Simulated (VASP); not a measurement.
# GaSb in VASP: a series of runs, part 2 of 2

VASP 6.6.1.

### Step 4. Single point, PBE-based screened hybrid with 25 % exact exchange

This run uses another cell than the first one, of 29.20 Å³/atom.

Input file POSCAR:

```
GaSb
1.0
    0.0000000000      3.0792588685      3.0792588685
    3.0792588685      0.0000000000      3.0792588685
    3.0792588685      3.0792588685      0.0000000000
Sb Ga
1 1
Direct
    0.7500000000      0.7500000000      0.7500000000
    0.0000000000      0.0000000000      0.0000000000
```

Input file INCAR.step1:

```
SYSTEM = GaSb
PREC     = Accurate       ! precision mode
ENCUT    = 520            ! plane-wave cutoff, eV
EDIFF    = 1E-5           ! SCF threshold, eV
ISMEAR   = -1             ! smearing method
SIGMA    = 0.05           ! smearing width, eV
LREAL    = .FALSE.        ! projectors in reciprocal space
LASPH    = .TRUE.         ! aspherical terms in the spheres
NELM     = 100            ! most SCF steps
ALGO     = Normal         ! electronic algorithm
ISIF     = 2              ! what is computed and relaxed
LWAVE    = .TRUE.         ! write WAVECAR
NBANDS   = 16             ! bands
GGA      = PE             ! functional
```

Input file INCAR.step2:

```
SYSTEM = GaSb
PREC     = Accurate       ! precision mode
ENCUT    = 520            ! plane-wave cutoff, eV
EDIFF    = 1E-6           ! SCF threshold, eV
ISMEAR   = -1             ! smearing method
SIGMA    = 0.05           ! smearing width, eV
LREAL    = .FALSE.        ! projectors in reciprocal space
LASPH    = .TRUE.         ! aspherical terms in the spheres
NELM     = 100            ! most SCF steps
ALGO     = Normal         ! electronic algorithm
ISIF     = 2              ! what is computed and relaxed
LWAVE    = .FALSE.        ! write WAVECAR
LCHARG   = .TRUE.         ! write CHGCAR
GGA      = PE             ! functional
LHFCALC  = .TRUE.         ! exact exchange
AEXX     = 0.25           ! exact-exchange fraction
HFSCREEN = 0.3            ! screening, 1/A
PRECFOCK = Normal       
LELF     = .TRUE.         ! ELF
LVHAR    = .TRUE.       
NBANDS   = 16             ! bands
ISTART   = 1
```

Input file KPOINTS:

```
Automatic mesh
0
G
  4 4 4
  0 0 0
```

Potentials or basis: VASP PAW PBE potentials, release 64 (Sb, Ga_d).

Launch:

```console
$ cat potpaw_PBE.64/Sb/POTCAR potpaw_PBE.64/Ga_d/POTCAR > POTCAR
$ cp INCAR.step1 INCAR
$ mpirun -np 1 vasp_std > vasp.out
$ cp INCAR.step2 INCAR
$ mpirun -np 1 vasp_std > vasp.out
```

OUTCAR:

```text
SYSTEM = GaSb
   PREC = Accurate
   ENCUT = 520
   EDIFF = 1E-6
   ISMEAR = -1
   LREAL = .FALSE.
   LASPH = .TRUE.
   NELM = 100
   ISIF = 2
   GGA = PE
   LHFCALC = .TRUE.
   AEXX = 0.25
   HFSCREEN = 0.3
   PRECFOCK = Normal
   ISTART = 1

 ion  position               nearest neighbor table
   1  0.750  0.750  0.750-   2 2.67   2 2.67   2 2.67   2 2.67
   2  0.000  0.000  0.000-   1 2.67   1 2.67   1 2.67   1 2.67

  LATTYP: Found a face centered cubic cell.
 ALAT       =     6.1585177370

  Lattice vectors:

 A1 = (   0.0000000000,   3.0792588685,   3.0792588685)
 A2 = (   3.0792588685,   0.0000000000,   3.0792588685)
 A3 = (   3.0792588685,   3.0792588685,   0.0000000000)

Analysis of symmetry for initial positions (statically):
=====================================================================
 Subroutine PRICEL returns:
 Original cell was already a primitive cell.

 Routine SETGRP: Setting up the symmetry group for a
 face centered cubic supercell.

 Subroutine GETGRP returns: Found 24 space group operations
 (whereof 24 operations were pure point group operations)
 out of a pool of 48 trial point group operations.

The static configuration has the point symmetry T_d .

Analysis of symmetry for dynamics (positions and initial velocities):
=====================================================================
 Subroutine PRICEL returns:
 Original cell was already a primitive cell.

 Routine SETGRP: Setting up the symmetry group for a
 face centered cubic supercell.

 Subroutine GETGRP returns: Found 24 space group operations
 (whereof 24 operations were pure point group operations)
 out of a pool of 48 trial point group operations.

The dynamic configuration has the point symmetry T_d .

 Subroutine INISYM returns: Found 24 space group operations
 (whereof 24 operations are pure point group operations),
 and found     1 'primitive' translations

----------------------------------------------------------------------------------------

                                     Primitive cell

  volume of cell :      58.3941

  direct lattice vectors                    reciprocal lattice vectors
     0.000000000  3.079258869  3.079258869    -0.162376735  0.162376735  0.162376735
     3.079258869  0.000000000  3.079258869     0.162376735 -0.162376735  0.162376735
     3.079258869  3.079258869  0.000000000     0.162376735  0.162376735 -0.162376735

  length of vectors
     4.354729654  4.354729654  4.354729654     0.281244754  0.281244754  0.281244754

  position of ions in fractional coordinates (direct lattice)
     0.750000000  0.750000000  0.750000000
     0.000000000  0.000000000  0.000000000

  ion indices of the primitive-cell ions
   primitive index   ion index
                 1           1
                 2           2

----------------------------------------------------------------------------------------

 KPOINTS: Automatic mesh

Automatic generation of k-mesh.
 Grid dimensions read from file:
 generate k-points for:    4    4    4

 Generating k-lattice:

  Cartesian coordinates                     Fractional coordinates (reciprocal lattice)
    -0.040594184  0.040594184  0.040594184     0.250000000  0.000000000  0.000000000
     0.040594184 -0.040594184  0.040594184     0.000000000  0.250000000  0.000000000
     0.040594184  0.040594184 -0.040594184     0.000000000  0.000000000  0.250000000

  Length of vectors
     0.070311189  0.070311189  0.070311189

  Shift w.r.t. Gamma in fractional coordinates (k-lattice)
     0.000000000  0.000000000  0.000000000

 Subroutine IBZKPT returns following result:
 ===========================================

 Found      8 irreducible k-points:

 Following reciprocal coordinates:
            Coordinates               Weight
  0.000000  0.000000  0.000000      1.000000
  0.250000  0.000000  0.000000      8.000000
  0.500000  0.000000  0.000000      4.000000
  0.250000  0.250000  0.000000      6.000000
  0.500000  0.250000  0.000000     24.000000
 -0.250000  0.250000  0.000000     12.000000
  0.500000  0.500000  0.000000      3.000000
 -0.250000  0.500000  0.250000      6.000000
   k-points           NKPTS =      8   k-points in BZ     NKDIM =     64   number of bands    NBANDS=     16
   number of dos      NEDOS =    301   number of ions     NIONS =      2
   total plane-waves  NPLWV =  32768
   dimension x,y,z NGX =    32 NGY =   32 NGZ =   32
   dimension x,y,z NGXF=    64 NGYF=   64 NGZF=   64
   ions per type =               1   1
   NGX,Y,Z   is equivalent  to a cutoff of  12.22, 12.22, 12.22 a.u.
   NGXF,Y,Z  is equivalent  to a cutoff of  24.43, 24.43, 24.43 a.u.
 SYSTEM =  GaSb
   PREC   = accura    normal or accurate (medium, high low for compatibility)
   ISTART =      1    job   : 0-new  1-cont  2-samecut
   ICHARG =      0    charge: 1-file 2-atom 10-const
   ISPIN  =      1    spin polarized calculation?
   LNONCOLLINEAR =      F non collinear calculations
   LSORBIT =      F    spin-orbit coupling
   LASPH  =      T    aspherical Exc in radial PAW
   ENCUT  =  520.0 eV  38.22 Ry    6.18 a.u.   8.10  8.10  8.10*2*pi/ulx,y,z
   NELM   =    100;   NELMIN=  2; NELMDL=  0     # of ELM steps
   EDIFF  = 0.1E-05   stopping-criterion for ELM
   LREAL  =      F    real-space projection
   EDIFFG = 0.1E-04   stopping-criterion for IOM
   NSW    =      0    number of steps for IOM
   IBRION =     -1    ionic relax: 0-MD 1-quasi-New 2-CG
   NFREE  =      0    steps in history (QN), initial steepest desc. (CG)
   ISIF   =      2    stress and relaxation
   ISYM   =      3    0-nonsym 1-usesym 2-fastsym
   POTIM  = 0.5000    time-step for ionic-motion
   TEBEG  =    0.0;   TEEND  =   0.0 temperature during run
   PSTRESS=    0.0 pullay stress
   NELECT =      18.0000    total number of electrons
   NUPDOWN=      -1.0000    fix difference up-down
   EMIN   =  10.00;   EMAX   =-10.00  energy-range for DOS
   EFERMI =   0.00;   METHOD = LEGACY
   ISMEAR =    -1;   SIGMA  =   0.05  broadening in eV -4-tet -1-fermi 0-gaus
   EFERMI_NEDOS =   21; number of points for ismear=-14 and -15
   IALGO  =     38    algorithm
   IMIX   =      1    mixing-type and parameters
     AMIX     =   0.40;   BMIX     =  1.00
     AMIX_MAG =   1.60;   BMIX_MAG =  1.00
  volume/ion in A,a.u.               =      29.20       197.03
  Fermi-wavevector in a.u.,A,eV,Ry     =   1.105884  2.089817 16.639637  1.222979
  Thomas-Fermi vector in A             =   2.242377
   LORBIT       =      0    0 simple, 1 ext, 2 COOP (PROOUT), +10 PAW based schemes
   GGA     = PE    functional components
   LHFCALC =     T    Hartree Fock is set to
   PRECFOCK=normal    Normal, Fast or Accurate (Low or Medium for compatibility)
   ENCUT4O =  -1.0   cutoff for four orbital integrals eV
   NKREDX  =     1    reduce k-point grid by
   NKREDY  =     1    reduce k-point grid by
   NKREDZ  =     1    reduce k-point grid by
   AEXX    =    0.2500 exact exchange contribution
   HFSCREEN=    0.3000 screening length (either q_TF or 0.3 A-1)
   HFSCREENC=   0.3000 screening length for correlation (either q_TF or 0.3 A-1)
   ENCUTFOCK=  -1.0 apply spherical cutoff to Coloumb kernel
   IVDW    =     0    specifies the selected vdW correction
   LEPSILON=     F    determine dielectric tensor
   LRPA    =     F    only Hartree local field effects (RPA)
 non-spin polarized calculation
  energy-cutoff  :      520.00
  volume of cell :       58.39
 maximum number of plane-waves:      1591
  NGX = 28; NGY = 28; NGZ = 28

 number of electron      17.9999997 magnetization

 Free energy of the ion-electron system (eV)
  ---------------------------------------------------
  ext. energy  EPLUGINS =         0.00000000
  ---------------------------------------------------
  free energy    TOTEN  =        -8.47984453 eV

  energy without entropy =       -8.47972611  energy(sigma->0) =       -8.47978532

 E-fermi :   4.6842     XC(G=0):  -7.6282

 val. band max:        4.3702356849   @ k =   0.0000   0.0000   0.0000
 cond. band min:       4.9434538353   @ k =   0.0000   0.0000   0.0000
 fundamental gap:      0.5732181503
 Fermi energy:         4.6842348091

 k-point     1 :       0.0000    0.0000    0.0000
  band No.  band energies     occupation
      1     -13.1612      2.00000
      2     -13.1612      2.00000
      3     -13.1612      2.00000
      4     -13.1128      2.00000
      5     -13.1128      2.00000
      6      -7.8954      2.00000
[... 129 lines left out ...]
      3     -13.1417      2.00000
      4     -13.1177      2.00000
      5     -13.1123      2.00000
      6      -5.2239      2.00000
[... 8 lines left out ...]
     15      15.1692      0.00000
     16      16.5530      0.00000

------------------------ aborting loop because EDIFF is reached ----------------------------------------

  FORCE on cell =-STRESS in cart. coord.  units (eV):
  Direction    XX          YY          ZZ          XY          YZ          ZX
  --------------------------------------------------------------------------------------
  -------------------------------------------------------------------------------------
  Total       -0.1680933     -0.1680933     -0.1680933      0.0000000      0.0000000      0.0000000
  in kB       -4.6120317     -4.6120317     -4.6120317      0.0000000      0.0000000      0.0000000
  external PRESSURE =      -4.6120317 kB  Pullay stress =       0.0000000 kB

 VOLUME and BASIS-vectors are now :
 -----------------------------------------------------------------------------
  energy-cutoff  :      520.00
  volume of cell :       58.39
      direct lattice vectors                 reciprocal lattice vectors
     0.000000000  3.079258869  3.079258869    -0.162376735  0.162376735  0.162376735
     3.079258869  0.000000000  3.079258869     0.162376735 -0.162376735  0.162376735
     3.079258869  3.079258869  0.000000000     0.162376735  0.162376735 -0.162376735

 POSITION                                       TOTAL-FORCE (eV/Angst)
 -----------------------------------------------------------------------------------
      4.61889      4.61889      4.61889        -0.000000     -0.000000     -0.000000
      0.00000      0.00000      0.00000         0.000000      0.000000      0.000000
 -----------------------------------------------------------------------------------
    total drift:                               -0.000005      0.000014      0.000002

  FREE ENERGIE OF THE ION-ELECTRON SYSTEM (eV)
  ---------------------------------------------------
  free  energy   TOTEN  =        -8.4798445319 eV

  energy  without entropy=       -8.4797261126  energy(sigma->0) =       -8.47978532
```

Run time: 10 min. Hardware: 1 thread of AMD EPYC 7R13 (Zen 3), shared host; peak memory 0.27 GiB.

Results:

```yaml
Free_energy: -8.4798 eV
Pressure: -0.5 GPa
Band_gap_on_the_k_mesh: 0.57 eV
```

Caveat: the k points lie up to 0.44 Å⁻¹ apart; the PAW data sets were made with another functional, which shifts forces and pressure a little; spin-orbit coupling is left out, which moves the levels of the heavy elements. A k mesh can miss the band edges.

### Step 5. Summary

| level | cell | k mesh | grid for exact exchange (PRECFOCK) | share of exact exchange | screening parameter | gap on the mesh (eV) | pressure (GPa) |
| --- | --- | --- | --- | --- | --- | --- | --- |
| PBE | a = 4.297 Å, angles 60.0°, 2 atoms, atomic positions A | 8 × 8 × 8 | - | - | - | 0.18 | 3.6 |
| PBE | a = 4.326 Å, angles 60.0°, 2 atoms, atomic positions B | 8 × 8 × 8 | - | - | - | 0.16 | 2.5 |
| PBE-based screened hybrid with 25 % exact exchange | a = 4.355 Å, angles 60.0°, 2 atoms, atomic positions A | 4 × 4 × 4 | Normal | 0.25 | 0.3 1/Å | 0.57 | -0.5 |

Alike in all rows: task single point; potentials or basis VASP PAW PBE potentials, release 64 (Sb, Ga_d); no spin polarisation; cutoff (eV) 520; smearing fermi-dirac 0.05 eV.

Caveats: some runs use coarse meshes; spin-orbit coupling is left out, which moves the levels of the heavy elements; the cell stands under pressure (at least some runs); the PAW data sets were made with another functional, which shifts forces and pressure a little (at least some runs).

Total energies depend on the potentials used, so only differences within one code and one set of settings carry meaning.
